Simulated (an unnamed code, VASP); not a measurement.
**One calculation of ZrH, two programs**

The input INCAR:

```
ALGO = Normal
EDIFF = 1E-6
ENCUT = 520
GGA = PS
ISIF = 2
ISMEAR = -1
LASPH = T
LCHARG = T
LELF = T
LREAL = F
LVHAR = T
LWAVE = F
NBANDS = 21
NELM = 100
PREC = Accurate
SIGMA = 0.02
```

The input KPOINTS:

```
k-points
0
Gamma
  9 9 6
```

File POSCAR:

```
ZrH
1.0
    3.1765937013      0.0000000000      0.0000000000
    0.0000000000      3.1765937013      0.0000000000
    0.0000000000      0.0000000000      4.8469920659
Zr H
2 2
Direct
    0.0000000000      0.5000000000      0.0000000000
    0.5000000000      0.0000000000      0.5000000000
    0.0000000000      0.0000000000      0.7500000000
    0.0000000000      0.0000000000      0.2500000000
```

Input for the unnamed code:

```yaml
crystal:
  lattice:
    - [3.1765937013, 0.0, 0.0]
    - [0.0, 3.1765937013, 0.0]
    - [0.0, 0.0, 4.8469920659]
  atoms:
    - { symbol: Zr, position: [0.0, 0.5, 0.0] }
    - { symbol: Zr, position: [0.5, 0.0, 0.5] }
    - { symbol: H, position: [0.0, 0.0, 0.75] }
    - { symbol: H, position: [0.0, 0.0, 0.25] }
kpoints:
  mp_grid: { grid: [9, 9, 6] }
  band_path:
    path:
      - [0.0, 0.0, 0.0]
      - [0.0, 0.5, 0.0]
      - [0.5, 0.5, 0.0]
      - [0.0, 0.0, 0.0]
      - [0.0, 0.0, 0.5]
      - [0.0, 0.5, 0.5]
      - [0.5, 0.5, 0.5]
      - [0.0, 0.0, 0.5]
      - [0.0, 0.5, 0.0]
    npoints: 5
scf:
  occupations: { method: fermi_dirac, width: 0.02 }
hamiltonian:
  xc: pbesol
  pseudopotentials: { kind: all_electron, lapw: { basis_error: 0.0005 } }
output:
  forces: true
  stress: true
  eigenvalues: true
```

Change from the starting cell: volume scaled by 0.94.

Alike in both runs: task single point; functional PBEsol; k mesh 9 × 9 × 6; occupations fermi-dirac, width 0.02 eV; no spin polarisation.

```csv
,VASP,unnamed code
version,VASP 6.6.1,unnamed code
potentials or method,"VASP PAW PBE potentials, release 64 (Zr_sv, H), cutoff 520 eV","all-electron LAPW, scalar-relativistic"
```

```csv
,VASP,unnamed code,unnamed code less VASP
pressure (GPa),5.3,5.3,-0.04
"traceless stress, the component that is largest in VASP (GPa)",1.69,1.69,+0.003
```

VASP's potentials were made for PBE, not for PBEsol. The unnamed code ran all-electron here, and VASP with PAW potentials.

Run times:

- unnamed code: 55 s of wall time on 1 thread of an Intel Xeon Platinum 8259CL (Skylake/Cascade Lake), started by `dft run input.yaml --threads 1 --pin off --max-ram 4096MiB --backend cpu --events-out ev --progress --plain --runs-dir out`.

Each run was timed once on a shared host, so it is rough. A run may also have computed things that aren't shown. The unnamed code was a development build. These times show the scale of the cost.
